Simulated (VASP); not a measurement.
# SiO2 (P4_2/mnm) in VASP: single point with PBE

Aim: the single point of SiO2 with PBE.

Everything below comes from runs of VASP 6.6.1. Logs are shortened: lines on timing, memory, paths and dates and some standing lists are left out, and cuts for length are marked.

**1. The cell of the first run**

It takes space group P4_2/mnm (No. 136, tetragonal). The conventional cell has a = 4.230 Å, b = 4.230 Å, c = 2.690 Å, α = 90.00°, β = 90.00°, γ = 90.00°. Si (site symmetry mmm) has 6 O at 1.77 to 1.84 Å within 2.4 Å. Within 2.4 Å of O (site symmetry m2m) lie 3 Si at 1.77 to 1.84 Å and 1 O at 2.31 Å.

**2. Single point, PBE**

Input file INCAR:

```
ALGO     = Normal         # electronic algorithm
EDIFF    = 1E-6           # SCF threshold, eV
ENCUT    = 600            # plane-wave cutoff, eV
GGA      = PE             # functional
GGA_COMPAT= False        
ISIF     = 2              # what is computed and relaxed
ISMEAR   = 0              # smearing method
LASPH    = True           # aspherical terms in the spheres
LCHARG   = False          # write CHGCAR
LREAL    = False          # projectors in reciprocal space
LWAVE    = False          # write WAVECAR
NBANDS   = 25             # bands
NELM     = 120            # most SCF steps
PREC     = Accurate       # precision mode
SIGMA    = 0.01           # smearing width, eV
```

Input file KPOINTS:

```
k-points
0
Gamma
  4 4 6
```

Input file POSCAR:

```
SiO2
1.0
    4.2300000000      0.0000000000      0.0000000000
    0.0000000000      4.2300000000      0.0000000000
    0.0000000000      0.0000000000      2.6900000000
Si O
2 4
Direct
    0.0000000000      0.0000000000      0.0000000000
    0.5000000000      0.5000000000      0.5000000000
    0.3070000000      0.3070000000      0.0000000000
    0.6930000000      0.6930000000      0.0000000000
    0.8070000000      0.1930000000      0.5000000000
    0.1930000000      0.8070000000      0.5000000000
```

Potentials or basis: VASP PAW PBE potentials, release 64 (Si, O).

The run is started by

```sh
$ cat potpaw_PBE.64/Si/POTCAR potpaw_PBE.64/O/POTCAR > POTCAR
$ mpirun -np 1 vasp_std > vasp.out
```

OUTCAR:

```text
EDIFF = 1E-6
   ENCUT = 600
   GGA = PE
   ISIF = 2
   ISMEAR = 0
   LASPH = True
   LREAL = False
   NELM = 120
   PREC = Accurate

 ion  position               nearest neighbor table
   1  0.000  0.000  0.000-   5 1.77   6 1.77   5 1.77   6 1.77   3 1.84   4 1.84
   2  0.500  0.500  0.500-   3 1.77   4 1.77   3 1.77   4 1.77   5 1.84   6 1.84
   3  0.307  0.307  0.000-   2 1.77   2 1.77   1 1.84
   4  0.693  0.693  0.000-   2 1.77   2 1.77   1 1.84
   5  0.807  0.193  0.500-   1 1.77   1 1.77   2 1.84
   6  0.193  0.807  0.500-   1 1.77   1 1.77   2 1.84

  LATTYP: Found a simple tetragonal cell.
 ALAT       =     4.2300000000
 C/A-ratio  =     0.6359338061

  Lattice vectors:

 A1 = (   4.2300000000,   0.0000000000,   0.0000000000)
 A2 = (   0.0000000000,   4.2300000000,   0.0000000000)
 A3 = (   0.0000000000,   0.0000000000,   2.6900000000)

Analysis of symmetry for initial positions (statically):
=====================================================================
 Subroutine PRICEL returns:
 Original cell was already a primitive cell.

 Routine SETGRP: Setting up the symmetry group for a
 simple tetragonal supercell.

 Subroutine GETGRP returns: Found 16 space group operations
 (whereof  8 operations were pure point group operations)
 out of a pool of 16 trial point group operations.

The static configuration has the point symmetry D_2h.
 The point group associated with its full space group is D_4h.

Analysis of symmetry for dynamics (positions and initial velocities):
=====================================================================
 Subroutine PRICEL returns:
 Original cell was already a primitive cell.

 Routine SETGRP: Setting up the symmetry group for a
 simple tetragonal supercell.

 Subroutine GETGRP returns: Found 16 space group operations
 (whereof  8 operations were pure point group operations)
 out of a pool of 16 trial point group operations.

The dynamic configuration has the point symmetry D_2h.
 The point group associated with its full space group is D_4h.

 Subroutine INISYM returns: Found 16 space group operations
 (whereof  8 operations are pure point group operations),
 and found     1 'primitive' translations

----------------------------------------------------------------------------------------

                                     Primitive cell

  volume of cell :      48.1319

  direct lattice vectors                    reciprocal lattice vectors
     4.230000000  0.000000000  0.000000000     0.236406619  0.000000000  0.000000000
     0.000000000  4.230000000  0.000000000     0.000000000  0.236406619  0.000000000
     0.000000000  0.000000000  2.690000000     0.000000000  0.000000000  0.371747212

  length of vectors
     4.230000000  4.230000000  2.690000000     0.236406619  0.236406619  0.371747212

  position of ions in fractional coordinates (direct lattice)
     0.000000000  0.000000000  0.000000000
     0.500000000  0.500000000  0.500000000
     0.307000000  0.307000000  0.000000000
     0.693000000  0.693000000  0.000000000
     0.807000000  0.193000000  0.500000000
     0.193000000  0.807000000  0.500000000

  ion indices of the primitive-cell ions
   primitive index   ion index
                 1           1
                 2           2
                 3           3
                 4           4
                 5           5
                 6           6

----------------------------------------------------------------------------------------

 KPOINTS: k-points

Automatic generation of k-mesh.
 Grid dimensions read from file:
 generate k-points for:    4    4    6

 Generating k-lattice:

  Cartesian coordinates                     Fractional coordinates (reciprocal lattice)
     0.059101655  0.000000000  0.000000000     0.250000000  0.000000000  0.000000000
     0.000000000  0.059101655  0.000000000     0.000000000  0.250000000  0.000000000
     0.000000000  0.000000000  0.061957869     0.000000000  0.000000000  0.166666667

  Length of vectors
     0.059101655  0.059101655  0.061957869

  Shift w.r.t. Gamma in fractional coordinates (k-lattice)
     0.000000000  0.000000000  0.000000000

 Subroutine IBZKPT returns following result:
 ===========================================

 Found     24 irreducible k-points:

 Following reciprocal coordinates:
            Coordinates               Weight
  0.000000  0.000000  0.000000      1.000000
  0.250000  0.000000  0.000000      4.000000
  0.500000  0.000000  0.000000      2.000000
  0.250000  0.250000  0.000000      4.000000
  0.500000  0.250000  0.000000      4.000000
  0.500000  0.500000  0.000000      1.000000
[... 16 lines left out ...]
  0.500000  0.250000  0.500000      4.000000
  0.500000  0.500000  0.500000      1.000000
   k-points           NKPTS =     24   k-points in BZ     NKDIM =     24   number of bands    NBANDS=     25
   number of dos      NEDOS =    301   number of ions     NIONS =      6
   total plane-waves  NPLWV =  31104
   dimension x,y,z NGX =    36 NGY =   36 NGZ =   24
   dimension x,y,z NGXF=    72 NGYF=   72 NGZF=   48
   ions per type =               2   4
   NGX,Y,Z   is equivalent  to a cutoff of  14.15, 14.15, 14.83 a.u.
   NGXF,Y,Z  is equivalent  to a cutoff of  28.30, 28.30, 29.66 a.u.
 SYSTEM =  unknown system
   PREC   = accura    normal or accurate (medium, high low for compatibility)
   ISTART =      0    job   : 0-new  1-cont  2-samecut
   ICHARG =      2    charge: 1-file 2-atom 10-const
   ISPIN  =      1    spin polarized calculation?
   LNONCOLLINEAR =      F non collinear calculations
   LSORBIT =      F    spin-orbit coupling
   LASPH  =      T    aspherical Exc in radial PAW
   ENCUT  =  600.0 eV  44.10 Ry    6.64 a.u.   8.45  8.45  5.37*2*pi/ulx,y,z
   NELM   =    120;   NELMIN=  2; NELMDL= -5     # of ELM steps
   EDIFF  = 0.1E-05   stopping-criterion for ELM
   LREAL  =      F    real-space projection
   EDIFFG = 0.1E-04   stopping-criterion for IOM
   NSW    =      0    number of steps for IOM
   IBRION =     -1    ionic relax: 0-MD 1-quasi-New 2-CG
   NFREE  =      0    steps in history (QN), initial steepest desc. (CG)
   ISIF   =      2    stress and relaxation
   ISYM   =      2    0-nonsym 1-usesym 2-fastsym
   POTIM  = 0.5000    time-step for ionic-motion
   TEBEG  =    0.0;   TEEND  =   0.0 temperature during run
   PSTRESS=    0.0 pullay stress
   NELECT =      32.0000    total number of electrons
   NUPDOWN=      -1.0000    fix difference up-down
   EMIN   =  10.00;   EMAX   =-10.00  energy-range for DOS
   EFERMI =   0.00;   METHOD = LEGACY
   ISMEAR =     0;   SIGMA  =   0.01  broadening in eV -4-tet -1-fermi 0-gaus
   EFERMI_NEDOS =   21; number of points for ismear=-14 and -15
   IALGO  =     38    algorithm
   IMIX   =      4    mixing-type and parameters
     AMIX     =   0.40;   BMIX     =  1.00
     AMIX_MAG =   1.60;   BMIX_MAG =  1.00
  volume/ion in A,a.u.               =       8.02        54.14
  Fermi-wavevector in a.u.,A,eV,Ry     =   1.428830  2.700097 27.777035  2.041554
  Thomas-Fermi vector in A             =   2.548849
   LORBIT       =      0    0 simple, 1 ext, 2 COOP (PROOUT), +10 PAW based schemes
   GGA     = PE    functional components
   LHFCALC =     F    Hartree Fock is set to
   AEXX    =    0.0000 exact exchange contribution
   IVDW    =     0    specifies the selected vdW correction
   LEPSILON=     F    determine dielectric tensor
   LRPA    =     F    only Hartree local field effects (RPA)
 non-spin polarized calculation
 Gauss-broadening in eV      SIGMA  =   0.01
  energy-cutoff  :      600.00
  volume of cell :       48.13
 maximum number of plane-waves:      1634
 NGX is ok and might be reduce to    36

 number of electron      32.0000006 magnetization

 Free energy of the ion-electron system (eV)
  ---------------------------------------------------
  ext. energy  EPLUGINS =         0.00000000
  ---------------------------------------------------
  free energy    TOTEN  =       -46.32985124 eV

  energy without entropy =      -46.32985124  energy(sigma->0) =      -46.32985124

 E-fermi :   7.8362     XC(G=0): -12.0957

 val. band max:        7.7714723412   @ k =   0.0000   0.0000   0.0000
 cond. band min:      12.8460720247   @ k =   0.0000   0.0000   0.0000
 fundamental gap:      5.0745996834
 Fermi energy:         7.8362213061

 k-point     1 :       0.0000    0.0000    0.0000
  band No.  band energies     occupation
      1     -14.4688      2.00000
      2     -10.9910      2.00000
      3     -10.9910      2.00000
      4     -10.8318      2.00000
      5      -2.8508      2.00000
      6       1.5290      2.00000
[... 17 lines left out ...]
     24      21.5120      0.00000
     25      23.1715      0.00000

 k-point     2 :       0.2500    0.0000    0.0000
  band No.  band energies     occupation
      1     -14.1585      2.00000
      2     -12.0601      2.00000
      3     -10.8426      2.00000
      4     -10.3820      2.00000
      5      -2.4258      2.00000
      6       0.2354      2.00000
[... 17 lines left out ...]
     24      20.9319      0.00000
     25      22.8351      0.00000

 k-point     3 :       0.5000    0.0000    0.0000
  band No.  band energies     occupation
      1     -13.2861      2.00000
      2     -13.2861      2.00000
      3     -10.5154      2.00000
      4     -10.5154      2.00000
      5      -1.3213      2.00000
      6      -1.3213      2.00000
[... 17 lines left out ...]
     24      21.0999      0.00000
     25      22.4049      0.00000

 k-point     4 :       0.2500    0.2500    0.0000
  band No.  band energies     occupation
      1     -13.8693      2.00000
      2     -12.2322      2.00000
      3     -11.1586      2.00000
      4     -10.4363      2.00000
      5      -1.9095      2.00000
      6       0.3233      2.00000
[... 17 lines left out ...]
     24      20.6540      0.00000
     25      22.7528      0.00000

 k-point     5 :       0.5000    0.2500    0.0000
  band No.  band energies     occupation
      1     -13.0869      2.00000
      2     -13.0869      2.00000
      3     -10.8829      2.00000
      4     -10.8829      2.00000
      5      -0.7376      2.00000
      6      -0.7376      2.00000
[... 17 lines left out ...]
     24      21.5636      0.00000
     25      21.8109      0.00000

 k-point     6 :       0.5000    0.5000    0.0000
  band No.  band energies     occupation
      1     -12.8095      2.00000
      2     -12.8095      2.00000
      3     -11.3170      2.00000
      4     -11.3170      2.00000
      5       0.0512      2.00000
      6       0.0512      2.00000
[... 17 lines left out ...]
     24      21.2012      0.00000
     25      22.1234      0.00000
[... 393 lines left out ...]
 k-point    21 :       0.5000    0.0000    0.5000
  band No.  band energies     occupation
      1     -11.6532      2.00000
      2     -11.6532      2.00000
      3     -10.4746      2.00000
      4     -10.4746      2.00000
      5      -1.4690      2.00000
      6      -1.4690      2.00000
[... 17 lines left out ...]
     24      21.9185      0.00000
     25      22.1686      0.00000

 k-point    22 :       0.2500    0.2500    0.5000
  band No.  band energies     occupation
      1     -11.7424      2.00000
      2     -11.6684      2.00000
      3     -10.4535      2.00000
      4     -10.3196      2.00000
      5      -2.3689      2.00000
      6      -1.3975      2.00000
[... 17 lines left out ...]
     24      21.9654      0.00000
     25      22.1930      0.00000

 k-point    23 :       0.5000    0.2500    0.5000
  band No.  band energies     occupation
      1     -11.6201      2.00000
      2     -11.6201      2.00000
      3     -10.4484      2.00000
      4     -10.4484      2.00000
      5      -2.2787      2.00000
      6      -2.2787      2.00000
[... 17 lines left out ...]
     24      21.2495      0.00000
     25      22.8833      0.00000

 k-point    24 :       0.5000    0.5000    0.5000
  band No.  band energies     occupation
      1     -11.5862      2.00000
      2     -11.5862      2.00000
      3     -10.4218      2.00000
      4     -10.4218      2.00000
      5      -2.7576      2.00000
      6      -2.7576      2.00000
[... 17 lines left out ...]
     24      21.7060      0.00000
     25      23.0111      0.00000

------------------------ aborting loop because EDIFF is reached ----------------------------------------

  FORCE on cell =-STRESS in cart. coord.  units (eV):
  Direction    XX          YY          ZZ          XY          YZ          ZX
  --------------------------------------------------------------------------------------
  -------------------------------------------------------------------------------------
  Total        0.1532666      0.1532666      0.2350741      0.0000000      0.0000000      0.0000000
  in kB        5.1018199      5.1018199      7.8249650      0.0000000      0.0000000      0.0000000
  external PRESSURE =       6.0095350 kB  Pullay stress =       0.0000000 kB

 VOLUME and BASIS-vectors are now :
 -----------------------------------------------------------------------------
  energy-cutoff  :      600.00
  volume of cell :       48.13
      direct lattice vectors                 reciprocal lattice vectors
     4.230000000  0.000000000  0.000000000     0.236406619  0.000000000  0.000000000
     0.000000000  4.230000000  0.000000000     0.000000000  0.236406619  0.000000000
     0.000000000  0.000000000  2.690000000     0.000000000  0.000000000  0.371747212

 POSITION                                       TOTAL-FORCE (eV/Angst)
 -----------------------------------------------------------------------------------
      0.00000      0.00000      0.00000         0.000000     -0.000000      0.000000
      2.11500      2.11500      1.34500         0.000000     -0.000000      0.000000
      1.29861      1.29861      0.00000        -0.035976     -0.035976     -0.000000
      2.93139      2.93139      0.00000         0.035976      0.035976      0.000000
      3.41361      0.81639      1.34500        -0.035976      0.035976      0.000000
      0.81639      3.41361      1.34500         0.035976     -0.035976      0.000000
 -----------------------------------------------------------------------------------
    total drift:                               -0.000000     -0.000000     -0.000000

  FREE ENERGIE OF THE ION-ELECTRON SYSTEM (eV)
  ---------------------------------------------------
  free  energy   TOTEN  =       -46.3298512421 eV

  energy  without entropy=      -46.3298512421  energy(sigma->0) =      -46.32985124
```

Wall time 18 s (1 thread of Intel Xeon 8481C, shared host); peak memory 0.18 GiB.

What came out:

- Free energy: -46.3299 eV
- Pressure: 0.6 GPa
- Largest force: 0.051 eV/Å
- Band gap on the k mesh: 5.07 eV

Forces on the atoms (eV/Å):
```
Si   0.000  0.000  0.000
Si   0.000  0.000  0.000
O   -0.036 -0.036  0.000
O    0.036  0.036  0.000
O   -0.036  0.036  0.000
O    0.036 -0.036  0.000
```
